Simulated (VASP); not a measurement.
# GaSb (F-43m) in VASP: further runs, part 2 of 2

VASP 6.6.1. Earlier steps stand in the parts before.

## Step 4: Single point, r2SCAN

This run uses another cell than the first one, of 27.19 Å³/atom.

Contents of POSCAR:

```
GaSb
1.0
    0.0000000000      3.0071425243      3.0071425243
    3.0071425243      0.0000000000      3.0071425243
    3.0071425243      3.0071425243      0.0000000000
Ga Sb
1 1
Direct
    0.0000000000      0.0000000000      0.0000000000
    0.2500000000      0.2500000000      0.2500000000
```

Contents of INCAR.step1:

```
SYSTEM = GaSb
PREC = Accurate
ENCUT = 550
ISMEAR = 0
SIGMA = 0.01
LREAL = .False.
LASPH = .True.
NELM = 120
NBANDS = 16
GGA = PE
ALGO = Normal
EDIFF = 1E-5
LWAVE = .True.
LCHARG = .False.
GGA_COMPAT = .False.
```

Contents of INCAR.step2:

```
SYSTEM = GaSb
PREC = Accurate
ENCUT = 550
EDIFF = 1E-6
ISMEAR = 0
SIGMA = 0.01
LREAL = .False.
LASPH = .True.
NELM = 120
ALGO = Normal
ISIF = 2
LWAVE = .False.
LCHARG = .False.
METAGGA = R2SCAN
LMIXTAU = .True.
NBANDS = 16
ISTART = 1
GGA_COMPAT = .False.
```

Contents of KPOINTS:

```
regular mesh
0
Gamma
  6 6 6
  0 0 0
```

Potentials or basis: VASP PAW PBE potentials, release 64 (Ga_d, Sb).

On the command line:

```sh
> cat potpaw_PBE.64/Ga_d/POTCAR potpaw_PBE.64/Sb/POTCAR > POTCAR
> cp INCAR.step1 INCAR
> mpirun -np 1 vasp_std > vasp.out
> cp INCAR.step2 INCAR
> mpirun -np 1 vasp_std > vasp.out
```

OUTCAR:

```text
SYSTEM = GaSb
   PREC = Accurate
   ENCUT = 550
   EDIFF = 1E-6
   ISMEAR = 0
   LREAL = .False.
   LASPH = .True.
   NELM = 120
   ISIF = 2
   METAGGA = R2SCAN
   ISTART = 1

 ion  position               nearest neighbor table
   1  0.000  0.000  0.000-   2 2.60   2 2.60   2 2.60   2 2.60
   2  0.250  0.250  0.250-   1 2.60   1 2.60   1 2.60   1 2.60

  LATTYP: Found a face centered cubic cell.
 ALAT       =     6.0142850486

  Lattice vectors:

 A1 = (   0.0000000000,   3.0071425243,   3.0071425243)
 A2 = (   3.0071425243,   0.0000000000,   3.0071425243)
 A3 = (   3.0071425243,   3.0071425243,   0.0000000000)

Analysis of symmetry for initial positions (statically):
=====================================================================
 Subroutine PRICEL returns:
 Original cell was already a primitive cell.

 Routine SETGRP: Setting up the symmetry group for a
 face centered cubic supercell.

 Subroutine GETGRP returns: Found 24 space group operations
 (whereof 24 operations were pure point group operations)
 out of a pool of 48 trial point group operations.

The static configuration has the point symmetry T_d .

Analysis of symmetry for dynamics (positions and initial velocities):
=====================================================================
 Subroutine PRICEL returns:
 Original cell was already a primitive cell.

 Routine SETGRP: Setting up the symmetry group for a
 face centered cubic supercell.

 Subroutine GETGRP returns: Found 24 space group operations
 (whereof 24 operations were pure point group operations)
 out of a pool of 48 trial point group operations.

The dynamic configuration has the point symmetry T_d .

 Subroutine INISYM returns: Found 24 space group operations
 (whereof 24 operations are pure point group operations),
 and found     1 'primitive' translations

[... 103 lines left out ...]
   IMIX   =      4    mixing-type and parameters
     AMIX     =   0.40;   BMIX     =  1.00
     AMIX_MAG =   1.60;   BMIX_MAG =  1.00
  volume/ion in A,a.u.               =      27.19       183.51
  Fermi-wavevector in a.u.,A,eV,Ry     =   1.132405  2.139935 17.447300  1.282340
  Thomas-Fermi vector in A             =   2.269106
   LORBIT       =      0    0 simple, 1 ext, 2 COOP (PROOUT), +10 PAW based schemes
   METAGGA = R2SCAN    functional components
   LHFCALC =     F    Hartree Fock is set to
   AEXX    =    0.0000 exact exchange contribution
   IVDW    =     0    specifies the selected vdW correction
   LEPSILON=     F    determine dielectric tensor
   LRPA    =     F    only Hartree local field effects (RPA)
 non-spin polarized calculation
 Gauss-broadening in eV      SIGMA  =   0.01
  energy-cutoff  :      550.00
  volume of cell :       54.39
 maximum number of plane-waves:      1639
 NGX is ok and might be reduce to    36

 number of electron      18.0000001 magnetization

 Free energy of the ion-electron system (eV)
  ---------------------------------------------------
  ext. energy  EPLUGINS =         0.00000000
  ---------------------------------------------------
  free energy    TOTEN  =       -37.54295571 eV

  energy without entropy =      -37.54295571  energy(sigma->0) =      -37.54295571

 E-fermi :   5.2872     XC(G=0):  -9.9585

 val. band max:        5.2379561508   @ k =   0.0000   0.0000   0.0000
 cond. band min:       6.0422736690   @ k =   0.5000   0.0000   0.0000
 fundamental gap:      0.8043175182
 Fermi energy:         5.2872173411

 k-point     1 :       0.0000    0.0000    0.0000
  band No.  band energies     occupation
      1     -10.3769      2.00000
      2     -10.3769      2.00000
      3     -10.3769      2.00000
      4     -10.3110      2.00000
      5     -10.3110      2.00000
      6      -7.0782      2.00000
[... 281 lines left out ...]
      3     -10.3465      2.00000
      4     -10.3215      2.00000
      5     -10.3089      2.00000
      6      -4.2021      2.00000
[... 8 lines left out ...]
     15      16.1801      0.00000
     16      17.5049      0.00000

------------------------ aborting loop because EDIFF is reached ----------------------------------------

  FORCE on cell =-STRESS in cart. coord.  units (eV):
  Direction    XX          YY          ZZ          XY          YZ          ZX
  --------------------------------------------------------------------------------------
  -------------------------------------------------------------------------------------
  Total        1.2484105      1.2484105      1.2484105      0.0000000      0.0000000     -0.0000000
  in kB       36.7769715     36.7769715     36.7769715      0.0000000      0.0000000     -0.0000000
  external PRESSURE =      36.7769715 kB  Pullay stress =       0.0000000 kB

 VOLUME and BASIS-vectors are now :
 -----------------------------------------------------------------------------
  energy-cutoff  :      550.00
  volume of cell :       54.39
      direct lattice vectors                 reciprocal lattice vectors
     0.000000000  3.007142524  3.007142524    -0.166270802  0.166270802  0.166270802
     3.007142524  0.000000000  3.007142524     0.166270802 -0.166270802  0.166270802
     3.007142524  3.007142524  0.000000000     0.166270802  0.166270802 -0.166270802

 POSITION                                       TOTAL-FORCE (eV/Angst)
 -----------------------------------------------------------------------------------
      0.00000      0.00000      0.00000        -0.000000     -0.000000     -0.000000
      1.50357      1.50357      1.50357         0.000000      0.000000      0.000000
 -----------------------------------------------------------------------------------
    total drift:                               -0.000001     -0.000001     -0.000000

  FREE ENERGIE OF THE ION-ELECTRON SYSTEM (eV)
  ---------------------------------------------------
  free  energy   TOTEN  =       -37.5429557051 eV

  energy  without entropy=      -37.5429557051  energy(sigma->0) =      -37.54295571
```

OUTCAR.step1:

```text
SYSTEM = GaSb
   PREC = Accurate
   ENCUT = 550
   ISMEAR = 0
   LREAL = .False.
   LASPH = .True.
[... 515 lines left out ...]
      0.00000      0.00000      0.00000         0.000000      0.000000      0.000000
      1.50357      1.50357      1.50357        -0.000000     -0.000000     -0.000000
 -----------------------------------------------------------------------------------
    total drift:                               -0.000000     -0.000000     -0.000000

  FREE ENERGIE OF THE ION-ELECTRON SYSTEM (eV)
  ---------------------------------------------------
  free  energy   TOTEN  =        -7.2512334112 eV

  energy  without entropy=       -7.2512334112  energy(sigma->0) =       -7.25123341
```

OSZICAR.step1:

```text
N       E                     dE             d eps       ncg     rms          rms(c)
DAV:   1     0.861717684425E+02    0.86172E+02   -0.89551E+03   512   0.143E+03
DAV:   2    -0.784221281908E+00   -0.86956E+02   -0.83949E+02   632   0.320E+02
DAV:   3    -0.720841127231E+01   -0.64242E+01   -0.64128E+01   616   0.664E+01
DAV:   4    -0.731386317752E+01   -0.10545E+00   -0.10544E+00   648   0.950E+00
DAV:   5    -0.731621307328E+01   -0.23499E-02   -0.23499E-02   616   0.128E+00    0.341E+00
DAV:   6    -0.726574051299E+01    0.50473E-01   -0.65143E-02   776   0.409E+00    0.206E+00
DAV:   7    -0.724962784836E+01    0.16113E-01   -0.45234E-02   560   0.171E+00    0.362E-01
DAV:   8    -0.725069300825E+01   -0.10652E-02   -0.47119E-03   680   0.801E-01    0.101E-01
DAV:   9    -0.725119454758E+01   -0.50154E-03   -0.74143E-04   584   0.207E-01    0.364E-02
DAV:  10    -0.725120720042E+01   -0.12653E-04   -0.30182E-05   696   0.373E-02    0.112E-02
DAV:  11    -0.725123300910E+01   -0.25809E-04   -0.34528E-05   608   0.376E-02    0.682E-03
DAV:  12    -0.725123341118E+01   -0.40208E-06   -0.11487E-06   496   0.932E-03
   1 F= -.72512334E+01 E0= -.72512334E+01  d E =-.302039E-17
```

It took 66 s on 1 thread of Intel Xeon 8481C, shared host; peak memory 0.21 GiB.

Results:

| Item | Value |
| --- | --- |
| Free energy | -37.5430 eV |
| Pressure | 3.7 GPa |
| Band gap on the k mesh | 0.80 eV (least direct gap 0.85 eV) |

Caveat: the cell stands under pressure; the PAW data sets were made with another functional, which shifts forces and pressure a little; spin-orbit coupling is left out, which moves the levels of the heavy elements. A k mesh can miss the band edges.

## Step 5: Single point, r2SCAN

This run uses another cell than the first one, of 30.06 Å³/atom.

Contents of POSCAR:

```
GaSb
1.0
    0.0000000000      3.1091564555      3.1091564555
    3.1091564555      0.0000000000      3.1091564555
    3.1091564555      3.1091564555      0.0000000000
Ga Sb
1 1
Direct
    0.0000000000      0.0000000000      0.0000000000
    0.2500000000      0.2500000000      0.2500000000
```

INCAR.step1 is that of step 4.

INCAR.step2 is that of step 4.

KPOINTS is that of step 4.

On the command line:

```sh
> cat potpaw_PBE.64/Ga_d/POTCAR potpaw_PBE.64/Sb/POTCAR > POTCAR
> cp INCAR.step1 INCAR
> mpirun -np 1 vasp_std > vasp.out
> cp INCAR.step2 INCAR
> mpirun -np 1 vasp_std > vasp.out
```

It took 64 s on 1 thread of Intel Xeon 8481C, shared host; peak memory 0.22 GiB.

The run converged. Its results:

```
Free energy            : -37.5635 eV
Pressure               : -2.0 GPa
Band gap on the k mesh : 0.08 eV
```

Levels at points of the mesh, in eV from the valence-band top:
| k point | band 7 | band 8 | band 9 | band 10 | band 11 | band 12 |
| --- | --- | --- | --- | --- | --- | --- |
| (0.00, 0.00, 0.00) | 0.00 | 0.00 | 0.00 | 0.08 | 2.99 | 2.99 |
| (0.50, 0.00, 0.00) | -6.34 | -1.13 | -1.13 | 0.57 | 4.01 | 4.01 |
| (0.50, 0.50, 0.00) | -6.82 | -2.52 | -2.52 | 1.16 | 1.56 | 8.93 |

Caveat: semilocal functionals underestimate gaps, and a narrow one can read as zero; the PAW data sets were made with another functional, which shifts forces and pressure a little; spin-orbit coupling is left out, which moves the levels of the heavy elements.

## Step 6: Summary

```csv
cell,gap on the mesh (eV),pressure (GPa)
"a = 4.215 Å, angles 60.0°, 2 atoms",0.87,5.7
"a = 4.177 Å, angles 60.0°, 2 atoms",0.94,8.0
"a = 4.253 Å, angles 60.0°, 2 atoms",0.80,3.7
"a = 4.397 Å, angles 60.0°, 2 atoms",0.08,-2.0
```

Alike in all rows: task single point; level r2SCAN; potentials or basis VASP PAW PBE potentials, release 64 (Ga_d, Sb); no spin polarisation; k mesh 6 × 6 × 6; cutoff (eV) 550; smearing gaussian 0.01 eV.

Caveats: the PAW data sets were made with another functional, which shifts forces and pressure a little; spin-orbit coupling is left out, which moves the levels of the heavy elements; the cell stands under pressure (at least some runs); semilocal functionals underestimate gaps, and a narrow one can read as zero (at least some runs).

Absolute energies hang on the potentials; compare differences alone.
